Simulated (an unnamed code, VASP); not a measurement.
# Two plane-wave programs on Rh

POSCAR

```
Rh
1.0
    2.7646298111      0.0000000000      0.0000000000
   -1.3823149055      2.3942396485      0.0000000000
    0.0000000000      0.0000000000      8.3027975819
Rh
4
Direct
    0.0000000000      0.0000000000      0.0000000000
    0.3333333333      0.6666666667      0.2500000000
    0.0000000000      0.0000000000      0.5000000000
    0.6666666667      0.3333333333      0.7500000000
```

Contents of INCAR.step1:

```
SYSTEM = Rh
PREC     = Accurate       ! precision mode
ENCUT    = 520            ! plane-wave cutoff, eV
ISMEAR   = 0              ! smearing method
SIGMA    = 0.15           ! smearing width, eV
LREAL    = .False.        ! projectors in reciprocal space
LASPH    = .True.         ! aspherical terms in the spheres
NELM     = 60             ! most SCF steps
NBANDS   = 38             ! bands
GGA      = PE             ! functional
ALGO     = Normal         ! electronic algorithm
EDIFF    = 1E-4           ! SCF threshold, eV
LWAVE    = .True.         ! write WAVECAR
LCHARG   = .False.        ! write CHGCAR
```

INCAR.step2

```
SYSTEM = Rh
PREC     = Accurate       ! precision mode
ENCUT    = 520            ! plane-wave cutoff, eV
EDIFF    = 1E-7           ! SCF threshold, eV
ISMEAR   = 0              ! smearing method
SIGMA    = 0.15           ! smearing width, eV
LREAL    = .False.        ! projectors in reciprocal space
LASPH    = .True.         ! aspherical terms in the spheres
NELM     = 60             ! most SCF steps
ALGO     = Normal         ! electronic algorithm
ISIF     = 2              ! what is computed and relaxed
LWAVE    = .False.        ! write WAVECAR
LCHARG   = .True.         ! write CHGCAR
METAGGA  = R2SCAN         ! meta-GGA
LMIXTAU  = .True.       
LELF     = .True.         ! ELF
LVHAR    = .True.       
NBANDS   = 38             ! bands
ISTART   = 1
```

KPOINTS

```
Automatic mesh
0
Gamma
  24 24 6
  0 0 0
```

Input for the unnamed code:

```yaml
crystal:
  lattice:
    - [2.7646298111, 0.0, 0.0]
    - [-1.3823149055, 2.3942396485, 0.0]
    - [0.0, 0.0, 8.3027975819]
  atoms:
    - { symbol: Rh, position: [0.0, 0.0, 0.0] }
    - { symbol: Rh, position: [0.3333333333, 0.6666666667, 0.25] }
    - { symbol: Rh, position: [0.0, 0.0, 0.5] }
    - { symbol: Rh, position: [0.6666666667, 0.3333333333, 0.75] }
basis:
  ecutwfc: 500
kpoints:
  mp_grid: { grid: [24, 24, 6] }
hamiltonian:
  xc: r2scan
scf:
  occupations: { method: gaussian, width: 0.15 }
output:
  forces: true
  stress: true
  eigenvalues: true
```

Alike in both runs: task single point; functional r2SCAN; k mesh 24 × 24 × 6; occupations gaussian, width 0.15 eV; no spin polarisation.

|  | VASP | unnamed code |
| --- | --- | --- |
| version | VASP 6.6.1 | unnamed code |
| potentials or method | VASP PAW PBE potentials, release 64 (Rh_pv) | scalar-relativistic, plane waves, PAW |
| plane-wave cutoff (eV) | 520 | 500 |
| valence electrons in the cell | 60 | 68 |

|  | VASP | unnamed code | unnamed code less VASP |
| --- | --- | --- | --- |
| gap on the k mesh at the Fermi level (eV) | none | none | - |
| pressure (GPa) | 3.8 | 2.5 | -1.24 |
| traceless stress, the component that is largest in VASP (GPa) | 17.90 | 17.64 | -0.254 |

VASP's potentials were made for PBE, not for r2SCAN. A gap of «none» marks a metal or a gap that the smearing closes. VASP's potentials hold 60 valence electrons a cell and the unnamed code's 68, so a difference there can come from the potentials and not from the codes.

Cost of the runs:

- unnamed code: 41 s of wall time on 1 thread of an Intel Xeon at 2.7 GHz, started by `dft run input.yaml --threads 1 --pin off --max-ram 2560MiB --backend cpu --events-out ev --progress --plain --runs-dir out`.

Each time is that of a single run on a host shared with other jobs, which can slow it. A run may also have computed things that aren't shown. The unnamed code was a development build.
